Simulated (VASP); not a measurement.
A run of VASP 6.6.1:

Contents of INCAR:

```
  ALGO = Normal
  EDIFF = 1E-6
  ENCUT = 420
  GGA = PE
  GGA_COMPAT = F
  ISIF = 2
  ISMEAR = -1
  LASPH = T
  LCHARG = T
  LELF = T
  LREAL = Auto
  LVHAR = T
  LWAVE = F
  NBANDS = 84
  NELECT = 128.0
  NELM = 120
  PREC = Accurate
  SIGMA = 0.01
```

File KPOINTS:

```
Automatic mesh
0
Gamma
  1 1 1
  0.25 0.25 0.25
```

File POSCAR:

```
B15As16
1.0
   -4.8093418000      4.8093418000     -4.8093418000
    4.8093418000      4.8093418000      4.8093418000
    4.8093418000     -4.8093418000     -4.8093418000
B As
15 16
Direct
    0.0009382781      0.0040211324      0.7538968222
    0.5016837231      0.4976142473      0.7467650771
    0.0009330799      0.5047421458      0.2531722740
    0.0009392138      0.7508060666     -0.0000415857
    0.2548763534      0.0040200927      0.4999579152
    0.2548713631      0.2508095806      0.2531761207
    0.2477275581      0.4975990685      0.0006914668
    0.2477337959      0.7515537781      0.7467598789
    0.5002132516     -0.0031292224      0.2460282611
    0.5009321650      0.2508228881     -0.0000289021
    0.5009259271      0.7507998288      0.4999628016
    0.7470064823     -0.0031268312     -0.0007746382
    0.7541399948      0.2508019912      0.7538980698
    0.7541510150      0.5047421458      0.4999545884
    0.7470094972      0.7500946387      0.2460360584
    0.0009435803      0.0005242921      0.0010559657
    0.0009276737      0.2508059419      0.7421757796
    0.0009488824      0.4930295243      0.4999731980
    0.0009397336      0.7519033062      0.2496762655
    0.2512289727      0.0022059152      0.7502508971
    0.2431415875      0.2508094767      0.4999649848
    0.2512194080      0.5010919582      0.2513446850
    0.2495459982      0.7497089311     -0.0011387213
    0.5020330433      0.0005102569      0.4999585390
    0.5020324195      0.2508079172      0.2496758496
    0.4998451139      0.4994385094     -0.0011279090
    0.4998423069      0.7497156887      0.7485800864
    0.7587354261      0.0086186430      0.2577581406
    0.7506412832      0.2508089569      0.0010609560
    0.7523259212      0.5010929978      0.7502436196
    0.7506483528      0.7519059053      0.4999625936
```

Potentials or basis: VASP PAW PBE potentials, release 64 (B, As).

Launch:

```sh
$ cat potpaw_PBE.64/B/POTCAR potpaw_PBE.64/As/POTCAR > POTCAR
$ mpirun -np 1 vasp_std > vasp.out
```

Hardware: 1 thread of AMD EPYC 7R43 64-Core Processor (Zen 3), with other jobs on the host.

**Question.** How long does it take, and how much memory?

**Answer.** It took 70 s on 1 thread of AMD EPYC 7R43 64-Core Processor (Zen 3), on a shared host, peak memory 0.35 GiB. Counts: scf iterations 14, k points 1.
